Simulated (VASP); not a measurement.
**Pd: single point with RPBE**

Crystal: Pd.

```
Pd
1.0
     4.54839    0.00000    0.00000
    -2.27420    3.93902    0.00000
     0.00000    0.00000    2.70684
Pd
3
Direct
  0.00000 0.00000 0.00000
  0.33333 0.66667 0.50000
  0.66667 0.33333 0.50000
```

This isn't the form of Pd at room conditions, which is fcc.

```json
{"Program": "VASP 6.6.1", "Task": "single point", "Functional": "RPBE", "Potentials or basis": "VASP PAW PBE potentials, release 64 (Pd)", "Cutoff": "520 eV", "k mesh": "9 × 9 × 13", "Occupations": "fermi-dirac, width 0.1 eV", "Spin": "no spin polarisation"}
```

- Pressure: -0.2 GPa
- Band gap on the k mesh: zero (bands 15 and 16 overlap by 0.78 eV)

Stress tensor (GPa, compression positive):
```
-0.24  0.00  0.00
 0.00 -0.24  0.00
 0.00  0.00 -0.03
```

Levels at points of the mesh, in eV from the Fermi level:
| k point | band 13 | band 14 | band 15 | band 16 | band 17 | band 18 |
| --- | --- | --- | --- | --- | --- | --- |
| (0.00, 0.00, 0.00) | -1.30 | -1.30 | 0.08 | 0.08 | 7.14 | 7.14 |

Wall time 27 s on 1 thread of Intel(R) Xeon(R) 6975P-C (Granite Rapids), with other jobs on the host, peak memory 0.21 GiB.

Caveat: the PAW data sets were made with another functional, which shifts forces and pressure a little.
